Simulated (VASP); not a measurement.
# Ca2Ti (Fd-3m) in VASP: notebook

Runs on Ca2Ti. Level: PBE. Tasks: single point, relaxation of cell and atoms.

All numbers are computed with VASP 6.6.1; they aren't measurements. Logs are shortened: lines on timing, memory, paths and dates and some standing lists are left out, and cuts for length are marked.

## 1. The cell of the first run

Symmetry: Fd-3m, No. 227, cubic system. The conventional cell has a = 7.978 Å, b = 7.978 Å, c = 7.978 Å, α = 90.00°, β = 90.00°, γ = 90.00°. Within 3.7 Å of Ca (site symmetry -3m) lie 6 Ca at 2.82 Å and 6 Ti at 3.31 Å. Within 4.3 Å of Ti (site symmetry -43m) lie 12 Ca at 3.31 Å and 4 Ti at 3.45 Å.

The cell was generated, and may not be a known phase.

## 2. Single point, PBE

File INCAR:

```
SYSTEM = Ca2Ti
PREC = Accurate
ENCUT = 500
EDIFF = 1E-6
ISMEAR = 0
SIGMA = 0.1
LREAL = .False.
LASPH = .True.
NELM = 120
ALGO = Normal
ISIF = 2
LWAVE = .False.
LCHARG = .True.
GGA = PE
LELF = .True.
LVHAR = .True.
NBANDS = 41
GGA_COMPAT = .False.
```

File KPOINTS:

```
regular mesh
0
Gamma
  4 4 4
  0 0 0
```

File POSCAR:

```
Ca2Ti
1.0
    0.0000000000      3.9891105100      3.9891105100
    3.9891105100      0.0000000000      3.9891105100
    3.9891105100      3.9891105100      0.0000000000
Ca Ti
4 2
Direct
    0.6250000000      0.6250000000      0.6250000000
    0.1250000000      0.6250000000      0.6250000000
    0.6250000000      0.6250000000      0.1250000000
    0.6250000000      0.1250000000      0.6250000000
    0.0000000000      0.0000000000      0.0000000000
    0.2500000000      0.2500000000      0.2500000000
```

Potentials or basis: VASP PAW PBE potentials, release 64 (Ca_sv, Ti_sv).

The run is started by

```bash
$ cat potpaw_PBE.64/Ca_sv/POTCAR potpaw_PBE.64/Ti_sv/POTCAR > POTCAR
$ mpirun -np 1 vasp_std > vasp.out
```

OUTCAR:

```text
SYSTEM = Ca2Ti
   PREC = Accurate
   ENCUT = 500
   EDIFF = 1E-6
   ISMEAR = 0
   LREAL = .False.
   LASPH = .True.
   NELM = 120
   ISIF = 2
   GGA = PE

 ion  position               nearest neighbor table
   1  0.625  0.625  0.625-   2 2.82   3 2.82   4 2.82   3 2.82   4 2.82   2 2.82
   2  0.125  0.625  0.625-   1 2.82   3 2.82   4 2.82   1 2.82   3 2.82   4 2.82
   3  0.625  0.625  0.125-   1 2.82   1 2.82   2 2.82   4 2.82   4 2.82   2 2.82
   4  0.625  0.125  0.625-   1 2.82   3 2.82   1 2.82   2 2.82   3 2.82   2 2.82
   5  0.000  0.000  0.000-
   6  0.250  0.250  0.250-

  LATTYP: Found a face centered cubic cell.
 ALAT       =     7.9782210200

  Lattice vectors:

 A1 = (   0.0000000000,   3.9891105100,   3.9891105100)
 A2 = (   3.9891105100,   0.0000000000,   3.9891105100)
 A3 = (   3.9891105100,   3.9891105100,   0.0000000000)

Analysis of symmetry for initial positions (statically):
=====================================================================
 Subroutine PRICEL returns:
 Original cell was already a primitive cell.

 Routine SETGRP: Setting up the symmetry group for a
 face centered cubic supercell.

 Subroutine GETGRP returns: Found 48 space group operations
 (whereof 24 operations were pure point group operations)
 out of a pool of 48 trial point group operations.

The static configuration has the point symmetry T_d .
 The point group associated with its full space group is O_h .

Analysis of symmetry for dynamics (positions and initial velocities):
=====================================================================
 Subroutine PRICEL returns:
 Original cell was already a primitive cell.

 Routine SETGRP: Setting up the symmetry group for a
 face centered cubic supercell.

 Subroutine GETGRP returns: Found 48 space group operations
 (whereof 24 operations were pure point group operations)
 out of a pool of 48 trial point group operations.

The dynamic configuration has the point symmetry T_d .
 The point group associated with its full space group is O_h .

 Subroutine INISYM returns: Found 48 space group operations
 (whereof 24 operations are pure point group operations),
 and found     1 'primitive' translations

----------------------------------------------------------------------------------------

                                     Primitive cell

  volume of cell :     126.9575

  direct lattice vectors                    reciprocal lattice vectors
     0.000000000  3.989110510  3.989110510    -0.125341226  0.125341226  0.125341226
     3.989110510  0.000000000  3.989110510     0.125341226 -0.125341226  0.125341226
     3.989110510  3.989110510  0.000000000     0.125341226  0.125341226 -0.125341226

  length of vectors
     5.641454185  5.641454185  5.641454185     0.217097371  0.217097371  0.217097371

  position of ions in fractional coordinates (direct lattice)
     0.625000000  0.625000000  0.625000000
     0.125000000  0.625000000  0.625000000
     0.625000000  0.625000000  0.125000000
     0.625000000  0.125000000  0.625000000
     0.000000000  0.000000000  0.000000000
     0.250000000  0.250000000  0.250000000

  ion indices of the primitive-cell ions
   primitive index   ion index
                 1           1
                 2           2
                 3           3
                 4           4
                 5           5
                 6           6

----------------------------------------------------------------------------------------

 KPOINTS: regular mesh

Automatic generation of k-mesh.
 Grid dimensions read from file:
 generate k-points for:    4    4    4

 Generating k-lattice:

  Cartesian coordinates                     Fractional coordinates (reciprocal lattice)
    -0.031335306  0.031335306  0.031335306     0.250000000  0.000000000  0.000000000
     0.031335306 -0.031335306  0.031335306     0.000000000  0.250000000  0.000000000
     0.031335306  0.031335306 -0.031335306     0.000000000  0.000000000  0.250000000

  Length of vectors
     0.054274343  0.054274343  0.054274343

  Shift w.r.t. Gamma in fractional coordinates (k-lattice)
     0.000000000  0.000000000  0.000000000

 Subroutine IBZKPT returns following result:
 ===========================================

 Found      8 irreducible k-points:

 Following reciprocal coordinates:
            Coordinates               Weight
  0.000000  0.000000  0.000000      1.000000
  0.250000  0.000000  0.000000      8.000000
  0.500000  0.000000  0.000000      4.000000
  0.250000  0.250000  0.000000      6.000000
  0.500000  0.250000  0.000000     24.000000
 -0.250000  0.250000  0.000000     12.000000
  0.500000  0.500000  0.000000      3.000000
 -0.250000  0.500000  0.250000      6.000000
   k-points           NKPTS =      8   k-points in BZ     NKDIM =      8   number of bands    NBANDS=     41
   number of dos      NEDOS =    301   number of ions     NIONS =      6
   total plane-waves  NPLWV =  74088
   dimension x,y,z NGX =    42 NGY =   42 NGZ =   42
   dimension x,y,z NGXF=    84 NGYF=   84 NGZF=   84
   ions per type =               4   2
   NGX,Y,Z   is equivalent  to a cutoff of  12.38, 12.38, 12.38 a.u.
   NGXF,Y,Z  is equivalent  to a cutoff of  24.75, 24.75, 24.75 a.u.
 SYSTEM =  Ca2Ti
   PREC   = accura    normal or accurate (medium, high low for compatibility)
   ISTART =      0    job   : 0-new  1-cont  2-samecut
   ICHARG =      2    charge: 1-file 2-atom 10-const
   ISPIN  =      1    spin polarized calculation?
   LNONCOLLINEAR =      F non collinear calculations
   LSORBIT =      F    spin-orbit coupling
   LASPH  =      T    aspherical Exc in radial PAW
   ENCUT  =  500.0 eV  36.75 Ry    6.06 a.u.  10.29 10.29 10.29*2*pi/ulx,y,z
   NELM   =    120;   NELMIN=  2; NELMDL= -5     # of ELM steps
   EDIFF  = 0.1E-05   stopping-criterion for ELM
   LREAL  =      F    real-space projection
   EDIFFG = 0.1E-04   stopping-criterion for IOM
   NSW    =      0    number of steps for IOM
   IBRION =     -1    ionic relax: 0-MD 1-quasi-New 2-CG
   NFREE  =      0    steps in history (QN), initial steepest desc. (CG)
   ISIF   =      2    stress and relaxation
   ISYM   =      2    0-nonsym 1-usesym 2-fastsym
   POTIM  = 0.5000    time-step for ionic-motion
   TEBEG  =    0.0;   TEEND  =   0.0 temperature during run
   PSTRESS=    0.0 pullay stress
   NELECT =      64.0000    total number of electrons
   NUPDOWN=      -1.0000    fix difference up-down
   EMIN   =  10.00;   EMAX   =-10.00  energy-range for DOS
   EFERMI =   0.00;   METHOD = LEGACY
   ISMEAR =     0;   SIGMA  =   0.10  broadening in eV -4-tet -1-fermi 0-gaus
   EFERMI_NEDOS =   21; number of points for ismear=-14 and -15
   IALGO  =     38    algorithm
   IMIX   =      4    mixing-type and parameters
     AMIX     =   0.40;   BMIX     =  1.00
     AMIX_MAG =   1.60;   BMIX_MAG =  1.00
  volume/ion in A,a.u.               =      21.16       142.79
  Fermi-wavevector in a.u.,A,eV,Ry     =   1.302913  2.462149 23.097010  1.697582
  Thomas-Fermi vector in A             =   2.433950
   LORBIT       =      0    0 simple, 1 ext, 2 COOP (PROOUT), +10 PAW based schemes
   GGA     = PE    functional components
   LHFCALC =     F    Hartree Fock is set to
   AEXX    =    0.0000 exact exchange contribution
   IVDW    =     0    specifies the selected vdW correction
   LEPSILON=     F    determine dielectric tensor
   LRPA    =     F    only Hartree local field effects (RPA)
 non-spin polarized calculation
 Gauss-broadening in eV      SIGMA  =   0.10
  energy-cutoff  :      500.00
  volume of cell :      126.96
 maximum number of plane-waves:      3250
 NGX is ok and might be reduce to    42

 number of electron      63.9999990 magnetization

 Free energy of the ion-electron system (eV)
  ---------------------------------------------------
  ext. energy  EPLUGINS =         0.00000000
  ---------------------------------------------------
  free energy    TOTEN  =       -14.54805534 eV

  energy without entropy =      -14.48356086  energy(sigma->0) =      -14.51580810

 E-fermi :   5.6339     XC(G=0): -10.3341

 val. band max:        5.6063060085   @ k =   0.0000   0.0000   0.0000
 cond. band min:       5.6647170548   @ k =  -0.2500   0.2500   0.0000
 fundamental gap:      0.0584110464
 Fermi energy:         5.6339188526

 k-point     1 :       0.0000    0.0000    0.0000
  band No.  band energies     occupation
      1     -51.4337      2.00000
      2     -51.4250      2.00000
      3     -35.1782      2.00000
      4     -34.7419      2.00000
      5     -34.7419      2.00000
      6     -34.7419      2.00000
[... 33 lines left out ...]
     40       7.7053      0.00000
     41       7.7053      0.00000

 k-point     2 :       0.2500    0.0000    0.0000
  band No.  band energies     occupation
      1     -51.4328      2.00000
      2     -51.4259      2.00000
      3     -35.1347      2.00000
      4     -34.7901      2.00000
      5     -34.7422      2.00000
      6     -34.7422      2.00000
[... 33 lines left out ...]
     40       7.6457      0.00000
     41       7.6483      0.00000

 k-point     3 :       0.5000    0.0000    0.0000
  band No.  band energies     occupation
      1     -51.4315      2.00000
      2     -51.4272      2.00000
      3     -35.0734      2.00000
      4     -34.8561      2.00000
      5     -34.7425      2.00000
      6     -34.7425      2.00000
[... 33 lines left out ...]
     40       6.9534      0.00000
     41       7.3036      0.00000

 k-point     4 :       0.2500    0.2500    0.0000
  band No.  band energies     occupation
      1     -51.4324      2.00000
      2     -51.4263      2.00000
      3     -35.1172      2.00000
      4     -34.8086      2.00000
      5     -34.7426      2.00000
      6     -34.7426      2.00000
[... 33 lines left out ...]
     40       7.6134      0.00000
     41       7.7745      0.00000

 k-point     5 :       0.5000    0.2500    0.0000
  band No.  band energies     occupation
      1     -51.4309      2.00000
      2     -51.4278      2.00000
      3     -35.0422      2.00000
      4     -34.8882      2.00000
      5     -34.7430      2.00000
      6     -34.7429      2.00000
[... 33 lines left out ...]
     40       7.3576      0.00000
     41       7.4084      0.00000

 k-point     6 :      -0.2500    0.2500    0.0000
  band No.  band energies     occupation
      1     -51.4315      2.00000
      2     -51.4272      2.00000
      3     -35.0734      2.00000
      4     -34.8556      2.00000
      5     -34.7429      2.00000
      6     -34.7425      2.00000
[... 33 lines left out ...]
     40       7.4837      0.00000
     41       7.5510      0.00000

 k-point     7 :       0.5000    0.5000    0.0000
  band No.  band energies     occupation
      1     -51.4294      2.00000
      2     -51.4294      2.00000
      3     -34.9658      2.00000
      4     -34.9658      2.00000
      5     -34.7432      2.00000
      6     -34.7432      2.00000
[... 33 lines left out ...]
     40       7.2206      0.00000
     41       7.9706      0.00000

 k-point     8 :      -0.2500    0.5000    0.2500
  band No.  band energies     occupation
      1     -51.4294      2.00000
      2     -51.4294      2.00000
      3     -34.9658      2.00000
      4     -34.9658      2.00000
      5     -34.7431      2.00000
      6     -34.7431      2.00000
[... 33 lines left out ...]
     40       7.1613      0.00000
     41       7.3818      0.00000

------------------------ aborting loop because EDIFF is reached ----------------------------------------

  FORCE on cell =-STRESS in cart. coord.  units (eV):
  Direction    XX          YY          ZZ          XY          YZ          ZX
  --------------------------------------------------------------------------------------
  -------------------------------------------------------------------------------------
  Total       13.9658910     13.9658910     13.9658910      0.0000000      0.0000000      0.0000000
  in kB      176.2467158    176.2467158    176.2467158      0.0000000      0.0000000      0.0000000
  external PRESSURE =     176.2467158 kB  Pullay stress =       0.0000000 kB

 VOLUME and BASIS-vectors are now :
 -----------------------------------------------------------------------------
  energy-cutoff  :      500.00
  volume of cell :      126.96
      direct lattice vectors                 reciprocal lattice vectors
     0.000000000  3.989110510  3.989110510    -0.125341226  0.125341226  0.125341226
     3.989110510  0.000000000  3.989110510     0.125341226 -0.125341226  0.125341226
     3.989110510  3.989110510  0.000000000     0.125341226  0.125341226 -0.125341226

 POSITION                                       TOTAL-FORCE (eV/Angst)
 -----------------------------------------------------------------------------------
      4.98639      4.98639      4.98639         0.000000     -0.000000     -0.000000
      4.98639      2.99183      2.99183         0.000000     -0.000000     -0.000000
      2.99183      2.99183      4.98639         0.000000     -0.000000     -0.000000
      2.99183      4.98639      2.99183         0.000000     -0.000000     -0.000000
      0.00000      0.00000      0.00000        -0.000000     -0.000000     -0.000000
      1.99456      1.99456      1.99456         0.000000      0.000000      0.000000
 -----------------------------------------------------------------------------------
    total drift:                                0.000000      0.000000      0.000000

  FREE ENERGIE OF THE ION-ELECTRON SYSTEM (eV)
  ---------------------------------------------------
  free  energy   TOTEN  =       -14.5480553449 eV

  energy  without entropy=      -14.4835608613  energy(sigma->0) =      -14.51580810
```

It took 96 s on 1 thread of Intel Xeon 8481C, shared host; peak memory 0.26 GiB.

What came out:

| Quantity | Value |
| --- | --- |
| Free energy | -14.5481 eV |
| Pressure | 17.6 GPa |
| Band gap on the k mesh | zero (bands 32 and 33 overlap by 0.16 eV) |

Levels at points of the mesh, in eV from the Fermi level:
```csv
k point,band 29,band 30,band 31,band 32,band 33,band 34,band 35,band 36
"(0.00, 0.00, 0.00)",-0.96,-0.46,-0.46,-0.46,-0.03,-0.03,0.33,0.33
"(0.50, 0.00, 0.00)",-0.80,-0.17,-0.12,-0.12,0.12,0.12,0.54,0.54
"(0.50, 0.50, 0.00)",-0.25,-0.25,-0.09,-0.09,0.07,0.07,0.34,0.34
```

Caveat: the cell stands under pressure.

## 3. Single point, PBE, collinear spin

This run uses another cell than the first one, of 31.40 Å³/atom.

File INCAR:

```
ALGO = Normal
EDIFF = 1E-6
ENCUT = 500
GGA = PE
GGA_COMPAT = F
ISIF = 2
ISMEAR = 0
ISPIN = 2
LASPH = T
LCHARG = F
LMAXMIX = 4
LORBIT = 11
LREAL = F
LWAVE = F
MAGMOM = 0 0 0 0 1 1
NBANDS = 45
NELM = 200
PREC = Accurate
SIGMA = 0.1
```

File KPOINTS:

```
k-points
0
Gamma
  4 4 4
```

File POSCAR:

```
Ca2Ti
1.0
    0.0000000000      4.5501945245      4.5501945245
    4.5501945245      0.0000000000      4.5501945245
    4.5501945245      4.5501945245      0.0000000000
Ca Ti
4 2
Direct
    0.1250000000      0.1250000000      0.1250000000
    0.6250000000      0.1250000000      0.1250000000
    0.1250000000      0.1250000000      0.6250000000
    0.1250000000      0.6250000000      0.1250000000
    0.5000000000      0.5000000000      0.5000000000
    0.7500000000      0.7500000000      0.7500000000
```

Potentials or basis: VASP PAW PBE potentials, release 64 (Ca_sv, Ti_sv).

The run is started by

```bash
$ cat potpaw_PBE.64/Ca_sv/POTCAR potpaw_PBE.64/Ti_sv/POTCAR > POTCAR
$ mpirun -np 1 vasp_std > vasp.out
```

Run time: 4.9 min. Hardware: 1 thread of Intel Xeon 8481C, shared host; peak memory 0.45 GiB.

It converged, with:

```
Free energy                                           : -17.9116 eV
Pressure                                              : 1.2 GPa
Net moment                                            : 5.80 μB per cell
Site moments                                          : Ca +0.08; Ti +1.57 μB
Valence electrons inside the program's atomic spheres : Ca 8.21; Ti 9.99
```

Levels at points of the mesh, in eV from the Fermi level:
Spin up:
```
           k point  band 33  band 34  band 35  band 36  band 37  band 38
(0.00, 0.00, 0.00)    -0.35    -0.35    -0.12    -0.12    -0.12     0.45
(0.50, 0.00, 0.00)    -0.13    -0.06    -0.04    -0.04     0.12     0.59
(0.50, 0.50, 0.00)    -0.08    -0.08    -0.04    -0.04     0.07     0.07
```
Spin down:
```
           k point  band 26  band 27  band 28  band 29  band 30  band 31  band 32  band 33
(0.00, 0.00, 0.00)    -1.03    -0.13    -0.13    -0.13     0.28     0.28     0.28     0.71
(0.50, 0.00, 0.00)    -2.45    -0.66    -0.25    -0.25     0.44     0.55     0.55     0.66
(0.50, 0.50, 0.00)    -2.11    -0.88    -0.88    -0.33    -0.33     0.75     0.75     0.77
```

## 4. Relaxation of cell and atoms, PBE

File INCAR:

```
SYSTEM = Ca2Ti
PREC = Accurate
ENCUT = 600
EDIFF = 1E-6
ISMEAR = 0
SIGMA = 0.1
LREAL = .False.
LASPH = .True.
NELM = 60
ALGO = Normal
ISIF = 3
LWAVE = .False.
LCHARG = .False.
GGA = PE
IBRION = 2
NSW = 90
EDIFFG = -0.04
```

File KPOINTS:

```
Automatic mesh
0
Gamma
  4 4 4
  0 0 0
```

File POSCAR:

```
Ca2Ti
1.0
    0.0000000000      3.9891105100      3.9891105100
    3.9891105100      0.0000000000      3.9891105100
    3.9891105100      3.9891105100      0.0000000000
Ca Ti
4 2
Direct
    0.6250000000      0.6250000000      0.6250000000
    0.1250000000      0.6250000000      0.6250000000
    0.6250000000      0.6250000000      0.1250000000
    0.6250000000      0.1250000000      0.6250000000
    0.0000000000      0.0000000000      0.0000000000
    0.2500000000      0.2500000000      0.2500000000
```

The run is started by

```bash
$ cat potpaw_PBE.64/Ca_sv/POTCAR potpaw_PBE.64/Ti_sv/POTCAR > POTCAR
$ mpirun -np 1 vasp_std > vasp.out
```

Run time: 5 min. Hardware: 1 thread of Intel Xeon Platinum 8488C (Sapphire Rapids), shared host; peak memory 0.34 GiB.

It converged, with:

```
Free energy                           : -17.1652 eV
Relaxed volume                        : 31.96 Å³/atom
Relaxed cell                          : a = 6.473 Å, b = 6.473 Å, c = 6.473 Å, α = 60.00°, β = 60.00°, γ = 60.00°
Space group after relaxing (to 0.1 Å) : Fd-3m (No. 227)
Energy gained by relaxing             : 435.9 meV/atom
Ionic steps                           : 4
Pressure after relaxing               : -0.1 GPa
Band gap on the k mesh                : zero (bands 32 and 33 overlap by 0.13 eV)
```

The path:
```tsv
step	energy change (eV)	largest force (eV/Å)	pressure (GPa)	volume (Å³)
1	0.0000	0.0000	17.66	126.96
2	-2.5118	0.0000	2.23	174.80
3	-2.5430	0.0000	-1.47	205.67
4	-2.6156	0.0000	-0.12	191.75
```

Final structure:
```xyz
6
Lattice="0.0000 4.5769 4.5769 4.5769 0.0000 4.5769 4.5769 4.5769 0.0000" Properties=species:S:1:pos:R:3 pbc="T T T"
Ca    5.7211    5.7211    5.7211
Ca    5.7211    3.4327    3.4327
Ca    3.4327    3.4327    5.7211
Ca    3.4327    5.7211    3.4327
Ti    0.0000    0.0000    0.0000
Ti    2.2884    2.2884    2.2884
```

Levels at points of the mesh, in eV from the Fermi level:
```csv
k point,band 30,band 31,band 32,band 33,band 34,band 35
"(0.00, 0.00, 0.00)",-0.09,-0.09,-0.04,-0.04,-0.04,0.02
"(0.50, 0.00, 0.00)",-0.05,-0.05,0.07,0.13,0.13,0.24
"(0.50, 0.50, 0.00)",-0.68,-0.01,-0.01,0.18,0.18,0.22
```

Caveat: the volume moved by over 15 % at a fixed basis, so the end points are rough.

## 5. Overview

```csv
task,spin,cell,cutoff (eV),gap on the mesh (eV),pressure (GPa)
single point,off,"a = 5.641 Å, angles 60.0°, 6 atoms",500,none,17.6
single point,collinear,"a = 6.435 Å, angles 60.0°, 6 atoms",500,none,1.2
relaxation of cell and atoms,off,"relaxed from a = 5.641 Å, angles 60.0°, 6 atoms",600,none,-0.1
```

Alike in all rows: level PBE; potentials or basis VASP PAW PBE potentials, release 64 (Ca_sv, Ti_sv); k mesh 4 × 4 × 4; smearing gaussian 0.1 eV.

Caveats: the cell stands under pressure (at least some runs); the volume moved by over 15 % at a fixed basis, so the end points are rough (at least some runs).

Total energies depend on the potentials used, so only differences within one code and one set of settings carry meaning.

The gap in the log of VASP goes by the Fermi energy; the results here count the filled bands.